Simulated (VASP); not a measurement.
Runs of VASP 6.6.1 on Au. The structure is that of space group P6_3/mmc (No. 194), or close to it. The cells are those of the table. This isn't the form of Au at room conditions, which is fcc.

```tsv
task	level	potentials or basis	cell	k mesh	cutoff (eV)	smearing	gap on the mesh (eV)	pressure (GPa)
single point	PBE	VASP PAW PBE potentials, release 64 (Au)	a = 2.919, b = 2.919, c = 4.912 Å, angles 90.0, 90.0, 120.0°, 2 atoms	18 × 18 × 10	500	fermi-dirac 0.05 eV	none	-1.0
single point	PBE	VASP PAW PBE potentials, release 64 (Au)	a = 2.919, b = 2.919, c = 4.912 Å, angles 90.0, 90.0, 120.0°, 2 atoms	18 × 18 × 10	520	fermi-dirac 0.05 eV	none	-1.0
relaxation of the atoms	PBE	VASP PAW PBE potentials, release 64 (Au)	atoms relaxed from a = 2.938, b = 2.938, c = 4.944 Å, angles 90.0, 90.0, 120.0°, 2 atoms	18 × 18 × 10	520	fermi-dirac 0.05 eV	none	-3.4
electric field gradients	PBE	VASP PAW PBE potentials, release 64 (Au)	a = 2.900, b = 2.900, c = 4.880 Å, angles 90.0, 90.0, 120.0°, 2 atoms	17 × 17 × 9	400	fermi-dirac 0.02 eV	none	1.5
single point	PBE	VASP PAW PBE potentials, release 64 (Au)	a = 2.900, b = 2.900, c = 4.782 Å, angles 90.0, 90.0, 120.0°, 2 atoms	18 × 18 × 10	520	fermi-dirac 0.05 eV	none	4.8
single point	PBE	VASP PAW PBE potentials, release 64 (Au)	a = 2.900, b = 2.900, c = 4.831 Å, angles 90.0, 90.0, 120.0°, 2 atoms	18 × 18 × 10	520	fermi-dirac 0.05 eV	none	(a)
single point	PBE	VASP PAW PBE potentials, release 64 (Au)	a = 2.841, b = 2.841, c = 4.780 Å, angles 90.0, 90.0, 120.0°, 2 atoms	18 × 18 × 10	520	fermi-dirac 0.05 eV	none	12.5
electric field gradients	LDA	VASP PAW LDA potentials, release 64 (Au)	a = 2.900, b = 2.900, c = 4.880 Å, angles 90.0, 90.0, 120.0°, 2 atoms	18 × 18 × 10	400	fermi-dirac 0.05 eV	none	-10.3
single point	PBE	VASP PAW PBE potentials, release 64 (Au)	a = 2.881, b = 2.881, c = 4.847 Å, angles 90.0, 90.0, 120.0°, 2 atoms	18 × 18 × 10	520	fermi-dirac 0.05 eV	none	(b)
single point	PBE	VASP PAW PBE potentials, release 64 (Au)	a = 2.900, b = 2.900, c = 4.734 Å, angles 90.0, 90.0, 120.0°, 2 atoms	18 × 18 × 10	520	fermi-dirac 0.05 eV	none	6.5
single point	PBE	VASP PAW PBE potentials, release 64 (Au)	a = 2.900, b = 2.900, c = 5.026 Å, angles 90.0, 90.0, 120.0°, 2 atoms	18 × 18 × 10	500	fermi-dirac 0.05 eV	none	-2.0
relaxation of the atoms	PBE	VASP PAW PBE potentials, release 64 (Au)	atoms relaxed from a = 2.900, b = 2.900, c = 5.026 Å, angles 90.0, 90.0, 120.0°, 2 atoms	18 × 18 × 10	520	fermi-dirac 0.05 eV	none	-2.0
```

Alike in all rows: no spin polarisation.

Question: Fill in the values left out.

Answer: (a) 3.2; (b) 4.9.

Caveats: spin-orbit coupling is left out, which moves the levels of the heavy elements; the cell stands under pressure (at least some runs); the cell stands under tension (at least some runs).

A k mesh can miss the band edges, and the runs leave out spin-orbit coupling on Au.

A gap of «none» marks levels without a gap at the run's occupations.

Time and hardware: 12 timed runs behind this (inputs of 2 atoms) took 30 s to 1.8 min of wall time each (median 35 s), on one MPI rank of various AMD EPYC and Intel Xeon processors. For example: PBE single point (8 runs), 30 to 63 s each; PBE relaxation (2 runs), 1.7 to 1.8 min each. Launch command: `mpirun -np 1 vasp_std > vasp.out`. This isn't a like-for-like benchmark. The hosts were shared with other jobs, which can slow a run.
